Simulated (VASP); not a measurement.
Set up this calculation in VASP 6.6.1, as the native input.

```yaml
Task: relaxation of cell and atoms
Functional: PBE
Potentials_or_basis: VASP PAW PBE potentials, release 64 (La, Al, N)
Cutoff: 600 eV
k_mesh: 4 × 4 × 3
Occupations: gaussian, width 0.2 eV
Spin: no spin polarisation
Dipole_correction: no
Further_INCAR_settings: ALGO = Normal; EDIFF = 1e-07; IBRION = 2; EDIFFG = -0.08; NSW = 36; ISIF = 3
```

The structure of LaAl3N2 lies in POSCAR:

```
LaAl3N2
1.0
    4.6874867300      0.0000000000      0.0000000000
   -2.3437433700      4.0594825900      0.0000000000
    0.0000000000      0.0000000000      5.7990634500
La Al N
1 3 2
Direct
    0.0000000000      0.0000000000      0.0000000000
    0.7383769200      0.0000000000      0.5000000000
    0.0000000000      0.7383769200      0.5000000000
    0.2616230800      0.2616230800      0.5000000000
    0.3333333300      0.6666666700      0.0000000000
    0.6666666700      0.3333333300      0.0000000000
```

The cell was generated, and may not be a known phase.

One way to write it, as run:

INCAR

```
SYSTEM = LaAl3N2
ALGO     = Normal         ! electronic algorithm
EDIFF    = 1E-7           ! SCF threshold, eV
EDIFFG   = -0.08          ! ionic threshold
ENCUT    = 600            ! plane-wave cutoff, eV
GGA      = PE             ! functional
GGA_COMPAT= .False.      
IBRION   = 2              ! ionic algorithm
ISIF     = 3              ! what is computed and relaxed
ISMEAR   = 0              ! smearing method
LASPH    = .True.         ! aspherical terms in the spheres
LCHARG   = .False.        ! write CHGCAR
LMAXMIX  = 6              ! l up to which the mixer works
LREAL    = .False.        ! projectors in reciprocal space
LWAVE    = .False.        ! write WAVECAR
NELM     = 200            ! most SCF steps
NELMIN   = 4            
NSW      = 36             ! ionic steps
PREC     = Accurate       ! precision mode
SIGMA    = 0.2            ! smearing width, eV
```

KPOINTS

```
k-points
0
Gamma
  4 4 3
  0 0 0
```

Potentials or basis: VASP PAW PBE potentials, release 64 (La, Al, N).

The run is started by

```bash
$ cat potpaw_PBE.64/La/POTCAR potpaw_PBE.64/Al/POTCAR potpaw_PBE.64/N/POTCAR > POTCAR
$ mpirun -np 1 vasp_std > vasp.out
```

It gave:

```
Relaxed volume                        : 17.59 Å³/atom
Relaxed cell                          : a = 4.492 Å, b = 4.492 Å, c = 6.041 Å, α = 90.00°, β = 90.00°, γ = 120.00°
Space group after relaxing (to 0.1 Å) : P-62m (No. 189)
Energy gained by relaxing             : 657.9 meV/atom
Ionic steps                           : 7
Pressure after relaxing               : -0.1 GPa
Band gap on the k mesh                : zero (bands 15 and 16 overlap by 0.62 eV)
```

Caveat: the k points lie up to 0.40 Å⁻¹ apart in the final cell, too coarse for converged energies and pressures of a metal; spin-orbit coupling is left out, which moves the levels of the heavy elements.

Wall time 3.2 min on 1 thread of Intel Xeon 8481C, with other jobs on the host, peak memory 0.3 GiB.
